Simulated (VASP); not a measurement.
# RuPt3 (Pm-3n) in VASP: single point with PBE

Aim: the single point of RuPt3 with PBE.

Everything below comes from runs of VASP 6.6.1. Logs are shortened: lines on timing, memory, paths and dates and some standing lists are left out, and cuts for length are marked.

**1. The cell of the first run**

The structure is cubic, space group Pm-3n (No. 223). Conventional cell: a = 5.025 Å, b = 5.025 Å, c = 5.025 Å, α = 90.00°, β = 90.00°, γ = 90.00°. Ru (site symmetry m-3) has 12 Pt at 2.81 Å within 3.7 Å. Within 3.3 Å of Pt (site symmetry -4m2) lie 10 Pt at 2.51 to 3.08 Å and 4 Ru at 2.81 Å.

**2. Single point, PBE, collinear spin, ferromagnetic start**

INCAR

```
SYSTEM = RuPt3
ALGO = Normal
EDIFF = 1E-7
ENCUT = 520
GGA = PE
ISIF = 2
ISMEAR = 0
ISPIN = 2
LASPH = .True.
LCHARG = .False.
LMAXMIX = 4
LORBIT = 11
LREAL = .False.
LWAVE = .False.
MAGMOM = 1.49 1.49 0.26 0.26 0.26 0.26 0.26 0.26
NBANDS = 58
NELM = 150
PREC = Accurate
SIGMA = 0.1
```

KPOINTS

```
k-points
0
Gamma
  8 8 8
  0 0 0
```

POSCAR

```
RuPt3
1.0
    5.0252924596      0.0000000000      0.0000000000
    0.0000000000      5.0252924596      0.0000000000
    0.0000000000      0.0000000000      5.0252924596
Ru Pt
2 6
Direct
    0.0000000000      0.0000000000      0.0000000000
    0.5000000000      0.5000000000      0.5000000000
    0.2500000000      0.0000000000      0.5000000000
    0.5000000000      0.7500000000      0.0000000000
    0.7500000000      0.0000000000      0.5000000000
    0.5000000000      0.2500000000      0.0000000000
    0.0000000000      0.5000000000      0.7500000000
    0.0000000000      0.5000000000      0.2500000000
```

Potentials or basis: VASP PAW PBE potentials, release 64 (Ru_pv, Pt).

The run is started by

```bash
$ cat potpaw_PBE.64/Ru_pv/POTCAR potpaw_PBE.64/Pt/POTCAR > POTCAR
$ mpirun -np 1 vasp_std > vasp.out
```

OUTCAR:

```text
SYSTEM = RuPt3
   EDIFF = 1E-7
   ENCUT = 520
   GGA = PE
   ISIF = 2
   ISMEAR = 0
   ISPIN = 2
   LASPH = .True.
   LORBIT = 11
   LREAL = .False.
   NELM = 150
   PREC = Accurate

 ion  position               nearest neighbor table
   1  0.000  0.000  0.000-   3 2.81   4 2.81   5 2.81   6 2.81   7 2.81   8 2.81   3 2.81   5 2.81
                             7 2.81   8 2.81   4 2.81   6 2.81
   2  0.500  0.500  0.500-   3 2.81   4 2.81   5 2.81   6 2.81   7 2.81   8 2.81   4 2.81   6 2.81
                             3 2.81   5 2.81   7 2.81   8 2.81
   3  0.250  0.000  0.500-   5 2.51   5 2.51   1 2.81   1 2.81   2 2.81   2 2.81   8 3.08   4 3.08
                             4 3.08   6 3.08   6 3.08   7 3.08   8 3.08   7 3.08
   4  0.500  0.750  0.000-   6 2.51   6 2.51   1 2.81   2 2.81   2 2.81   1 2.81   8 3.08   5 3.08
                             3 3.08   5 3.08   3 3.08   7 3.08   7 3.08   8 3.08
   5  0.750  0.000  0.500-   3 2.51   3 2.51   1 2.81   1 2.81   2 2.81   2 2.81   8 3.08   4 3.08
                             4 3.08   6 3.08   6 3.08   7 3.08   8 3.08   7 3.08
   6  0.500  0.250  0.000-   4 2.51   4 2.51   1 2.81   2 2.81   2 2.81   1 2.81   8 3.08   3 3.08
                             3 3.08   5 3.08   5 3.08   7 3.08   7 3.08   8 3.08
   7  0.000  0.500  0.750-   8 2.51   8 2.51   1 2.81   2 2.81   1 2.81   2 2.81   3 3.08   4 3.08
                             5 3.08   3 3.08   5 3.08   6 3.08   4 3.08   6 3.08
   8  0.000  0.500  0.250-   7 2.51   7 2.51   1 2.81   2 2.81   1 2.81   2 2.81   3 3.08   4 3.08
                             5 3.08   3 3.08   5 3.08   6 3.08   4 3.08   6 3.08

  LATTYP: Found a simple cubic cell.
 ALAT       =     5.0252924596

  Lattice vectors:

 A1 = (   5.0252924596,   0.0000000000,   0.0000000000)
 A2 = (   0.0000000000,   5.0252924596,   0.0000000000)
 A3 = (   0.0000000000,   0.0000000000,   5.0252924596)

Analysis of symmetry for initial positions (statically):
=====================================================================
 Subroutine PRICEL returns:
 Original cell was already a primitive cell.

 Routine SETGRP: Setting up the symmetry group for a
 simple cubic supercell.

 Subroutine GETGRP returns: Found 48 space group operations
 (whereof 24 operations were pure point group operations)
 out of a pool of 48 trial point group operations.

The static configuration has the point symmetry T_h .
 The point group associated with its full space group is O_h .

Analysis of symmetry for dynamics (positions and initial velocities):
=====================================================================
 Subroutine PRICEL returns:
 Original cell was already a primitive cell.

 Routine SETGRP: Setting up the symmetry group for a
 simple cubic supercell.

 Subroutine GETGRP returns: Found 48 space group operations
 (whereof 24 operations were pure point group operations)
 out of a pool of 48 trial point group operations.

The dynamic configuration has the point symmetry T_h .
 The point group associated with its full space group is O_h .

Analysis of structural, dynamic, and magnetic symmetry:
=====================================================================
 Subroutine PRICEL returns:
 Original cell was already a primitive cell.

 Routine SETGRP: Setting up the symmetry group for a
 simple cubic supercell.

 Subroutine GETGRP returns: Found 48 space group operations
 (whereof 24 operations were pure point group operations)
 out of a pool of 48 trial point group operations.

The overall configuration has the point symmetry T_h .
 The point group associated with its full space group is O_h .

 Subroutine INISYM returns: Found 48 space group operations
 (whereof 24 operations are pure point group operations),
 and found     1 'primitive' translations

----------------------------------------------------------------------------------------

                                     Primitive cell

  volume of cell :     126.9065

  direct lattice vectors                    reciprocal lattice vectors
     5.025292460  0.000000000  0.000000000     0.198993394  0.000000000  0.000000000
     0.000000000  5.025292460  0.000000000     0.000000000  0.198993394  0.000000000
     0.000000000  0.000000000  5.025292460     0.000000000  0.000000000  0.198993394

  length of vectors
     5.025292460  5.025292460  5.025292460     0.198993394  0.198993394  0.198993394

[... 82 lines left out ...]
 SYSTEM =  RuPt3
   PREC   = accura    normal or accurate (medium, high low for compatibility)
   ISTART =      0    job   : 0-new  1-cont  2-samecut
   ICHARG =      2    charge: 1-file 2-atom 10-const
   ISPIN  =      2    spin polarized calculation?
   LNONCOLLINEAR =      F non collinear calculations
   LSORBIT =      F    spin-orbit coupling
   LASPH  =      T    aspherical Exc in radial PAW
   ENCUT  =  520.0 eV  38.22 Ry    6.18 a.u.   9.34  9.34  9.34*2*pi/ulx,y,z
   NELM   =    150;   NELMIN=  2; NELMDL= -5     # of ELM steps
   EDIFF  = 0.1E-06   stopping-criterion for ELM
   LREAL  =      F    real-space projection
   EDIFFG = 0.1E-05   stopping-criterion for IOM
   NSW    =      0    number of steps for IOM
   IBRION =     -1    ionic relax: 0-MD 1-quasi-New 2-CG
   NFREE  =      0    steps in history (QN), initial steepest desc. (CG)
   ISIF   =      2    stress and relaxation
   ISYM   =      2    0-nonsym 1-usesym 2-fastsym
   POTIM  = 0.5000    time-step for ionic-motion
   TEBEG  =    0.0;   TEEND  =   0.0 temperature during run
   PSTRESS=    0.0 pullay stress
   NELECT =      88.0000    total number of electrons
   NUPDOWN=      -1.0000    fix difference up-down
   EMIN   =  10.00;   EMAX   =-10.00  energy-range for DOS
   EFERMI =   0.00;   METHOD = LEGACY
   ISMEAR =     0;   SIGMA  =   0.10  broadening in eV -4-tet -1-fermi 0-gaus
   EFERMI_NEDOS =   21; number of points for ismear=-14 and -15
   IALGO  =     38    algorithm
   IMIX   =      4    mixing-type and parameters
     AMIX     =   0.40;   BMIX     =  1.00
     AMIX_MAG =   1.60;   BMIX_MAG =  1.00
  volume/ion in A,a.u.               =      15.86       107.05
  Fermi-wavevector in a.u.,A,eV,Ry     =   1.449020  2.738251 28.567594  2.099659
  Thomas-Fermi vector in A             =   2.566794
   LORBIT       =     11    0 simple, 1 ext, 2 COOP (PROOUT), +10 PAW based schemes
   GGA     = PE    functional components
   LHFCALC =     F    Hartree Fock is set to
   AEXX    =    0.0000 exact exchange contribution
   IVDW    =     0    specifies the selected vdW correction
   LEPSILON=     F    determine dielectric tensor
   LRPA    =     F    only Hartree local field effects (RPA)
 spin polarized calculation
 Gauss-broadening in eV      SIGMA  =   0.10
  energy-cutoff  :      520.00
  volume of cell :      126.91
 maximum number of plane-waves:      3450
 NGX is ok and might be reduce to    40

 number of electron      88.0000016 magnetization       4.2274596

 Free energy of the ion-electron system (eV)
  ---------------------------------------------------
  ext. energy  EPLUGINS =         0.00000000
  ---------------------------------------------------
  free energy    TOTEN  =       -52.71355913 eV

  energy without entropy =      -52.66798547  energy(sigma->0) =      -52.69077230

 E-fermi :  10.4221     XC(G=0): -13.1557

 val. band max:       10.4182404925   @ k =   0.2500   0.1250   0.1250
 cond. band min:      10.4232236450   @ k =   0.5000   0.3750   0.1250
 fundamental gap:      0.0049831525
 Fermi energy:        10.4221000393

 spin component 1

 k-point     1 :       0.0000    0.0000    0.0000
  band No.  band energies     occupation
      1     -33.0297      1.00000
      2     -33.0297      1.00000
      3     -33.0297      1.00000
      4     -33.0287      1.00000
      5     -33.0287      1.00000
      6     -33.0287      1.00000
[... 1405 lines left out ...]
     55      17.5704      0.00000
     56      17.7027      0.00000

 [... further k-points ...]

 spin component 2

 k-point     1 :       0.0000    0.0000    0.0000
  band No.  band energies     occupation
      1     -31.9414      1.00000
      2     -31.9414      1.00000
      3     -31.9414      1.00000
      4     -31.9402      1.00000
      5     -31.9402      1.00000
      6     -31.9402      1.00000
[... 1405 lines left out ...]
     55      17.8271      0.00000
     56      17.9298      0.00000

 [... further k-points ...]

 [bands above 56 left out]

------------------------ aborting loop because EDIFF is reached ----------------------------------------

  FORCE on cell =-STRESS in cart. coord.  units (eV):
  Direction    XX          YY          ZZ          XY          YZ          ZX
  --------------------------------------------------------------------------------------
  -------------------------------------------------------------------------------------
  Total       -0.3561276     -0.3561276     -0.3561276     -0.0000000     -0.0000000     -0.0000000
  in kB       -4.4960615     -4.4960615     -4.4960615     -0.0000000     -0.0000000     -0.0000000
  external PRESSURE =      -4.4960615 kB  Pullay stress =       0.0000000 kB

 VOLUME and BASIS-vectors are now :
 -----------------------------------------------------------------------------
  energy-cutoff  :      520.00
  volume of cell :      126.91
      direct lattice vectors                 reciprocal lattice vectors
     5.025292460  0.000000000  0.000000000     0.198993394  0.000000000  0.000000000
     0.000000000  5.025292460  0.000000000     0.000000000  0.198993394  0.000000000
     0.000000000  0.000000000  5.025292460     0.000000000  0.000000000  0.198993394

 POSITION                                       TOTAL-FORCE (eV/Angst)
 -----------------------------------------------------------------------------------
      0.00000      0.00000      0.00000         0.000000      0.000000      0.000000
      2.51265      2.51265      2.51265         0.000000      0.000000      0.000000
      1.25632      0.00000      2.51265        -0.000000     -0.000000     -0.000000
      2.51265      3.76897      0.00000        -0.000000     -0.000000     -0.000000
      3.76897      0.00000      2.51265         0.000000      0.000000      0.000000
      2.51265      1.25632      0.00000         0.000000      0.000000     -0.000000
      0.00000      2.51265      3.76897        -0.000000      0.000000      0.000000
      0.00000      2.51265      1.25632         0.000000     -0.000000      0.000000
 -----------------------------------------------------------------------------------
    total drift:                               -0.000000     -0.000000     -0.000000

  FREE ENERGIE OF THE ION-ELECTRON SYSTEM (eV)
  ---------------------------------------------------
  free  energy   TOTEN  =       -52.7135591333 eV

  energy  without entropy=      -52.6679854675  energy(sigma->0) =      -52.69077230

 total charge

# of ion       s       p       d       tot
------------------------------------------
    1        0.303   6.214   5.831  12.348
    2        0.303   6.214   5.831  12.348
    3        0.657   0.550   8.059   9.266
    4        0.657   0.550   8.059   9.266
    5        0.657   0.550   8.059   9.266
    6        0.657   0.550   8.059   9.266
    7        0.657   0.550   8.059   9.266
    8        0.657   0.550   8.059   9.266
--------------------------------------------------
tot          4.546  15.730  60.014  80.290

 magnetization (x)

# of ion       s       p       d       tot
------------------------------------------
    1        0.006   0.005   1.369   1.381
    2        0.006   0.005   1.369   1.381
    3       -0.013  -0.006   0.247   0.228
    4       -0.013  -0.006   0.247   0.228
    5       -0.013  -0.006   0.247   0.228
    6       -0.013  -0.006   0.247   0.228
    7       -0.013  -0.006   0.247   0.228
    8       -0.013  -0.006   0.247   0.228
--------------------------------------------------
tot         -0.065  -0.024   4.218   4.130
```

Run time: 11 min. Hardware: 1 thread of AMD EPYC (Zen 3), shared host; peak memory 0.48 GiB.

What came out:

| Quantity | Value |
| --- | --- |
| Free energy | -52.7136 eV |
| Pressure | -0.4 GPa |
| Net moment | 4.23 μB per cell |
| Site moments | Ru +1.38; Pt +0.23 μB |
| Valence electrons inside the program's atomic spheres | Ru 12.35; Pt 9.27 |

Caveat: spin-orbit coupling is left out, which moves the levels of the heavy elements.
